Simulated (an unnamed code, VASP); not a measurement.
## MgH2Ir2: VASP beside the unnamed code

INCAR

```
SYSTEM = MgH2Ir2
PREC     = Accurate       ! precision mode
ENCUT    = 520            ! plane-wave cutoff, eV
EDIFF    = 1E-6           ! SCF threshold, eV
ISMEAR   = 0              ! smearing method
SIGMA    = 0.1            ! smearing width, eV
LREAL    = .FALSE.        ! projectors in reciprocal space
LASPH    = .TRUE.         ! aspherical terms in the spheres
NELM     = 60             ! most SCF steps
ALGO     = Normal         ! electronic algorithm
ISIF     = 2              ! what is computed and relaxed
LWAVE    = .FALSE.        ! write WAVECAR
LCHARG   = .FALSE.        ! write CHGCAR
GGA      = PE             ! functional
NBANDS   = 19             ! bands
```

File KPOINTS:

```
Automatic mesh
0
G
  6 6 4
  0 0 0
```

POSCAR

```
MgH2Ir2
1.0
    3.6134036900      0.0000000000      0.0000000000
   -1.8067018400      3.1292993900      0.0000000000
    0.0000000000      0.0000000000      5.4480336700
Mg H Ir
1 2 2
Direct
    0.0000000000      0.0000000000      0.0000000000
    0.3333333300      0.6666666700      0.0410714600
    0.6666666700      0.3333333300      0.9589285400
    0.0000000000      0.0000000000      0.3368341200
    0.0000000000      0.0000000000      0.6631658800
```

Input for the unnamed code:

```yaml
crystal:
  lattice:
    - [3.61340369, 0.0, 0.0]
    - [-1.80670184, 3.12929939, 0.0]
    - [0.0, 0.0, 5.44803367]
  atoms:
    - { symbol: Mg, position: [0.0, 0.0, 0.0] }
    - { symbol: H, position: [0.33333333, 0.66666667, 0.04107146] }
    - { symbol: H, position: [0.66666667, 0.33333333, 0.95892854] }
    - { symbol: Ir, position: [0.0, 0.0, 0.33683412] }
    - { symbol: Ir, position: [0.0, 0.0, 0.66316588] }
basis:
  ecutwfc: 420
kpoints:
  mp_grid: { grid: [6, 6, 4] }
hamiltonian:
  xc: pbe
scf:
  occupations: { method: gaussian, width: 0.1 }
  lower_state_search: "off"
output:
  forces: true
  stress: true
  eigenvalues: true
```

Alike in both runs: task single point; functional PBE; k mesh 6 × 6 × 4; occupations gaussian, width 0.1 eV; no spin polarisation.

|  | VASP | unnamed code |
| --- | --- | --- |
| version | VASP 6.6.1 | unnamed code |
| potentials or method | VASP PAW PBE potentials, release 64 (Mg, H, Ir) | scalar-relativistic, plane waves, PAW |
| plane-wave cutoff (eV) | 520 | 420 |
| valence electrons in the cell | 22 | 46 |

VASP gave:

```
gap on the k mesh at the Fermi level (eV) : none
rms of the force components (eV/Å)        : 6.263
```

Task: Estimate the unnamed code's values.

Result: gap on the k mesh at the Fermi level (eV): none; rms of the force components (eV/Å): 8.884.

Atom by atom the forces differ by 2.622 eV/Å (rms over components). A gap of «none» marks a metal or a gap that the smearing closes. VASP's potentials hold 22 valence electrons a cell and the unnamed code's 46, so a difference there can come from the potentials and not from the codes.

Neither program's run includes spin-orbit coupling.

Run times:

- unnamed code: 2.6 s of wall time on 1 thread of an Arm Neoverse V1, started by `dft run input.yaml --threads 1 --pin off --max-ram 2560MiB --backend cpu --events-out ev --progress --plain --runs-dir out`.

Each run was timed once on a shared host, so it is rough. A run may also have computed things that aren't shown. The unnamed code was a development build.
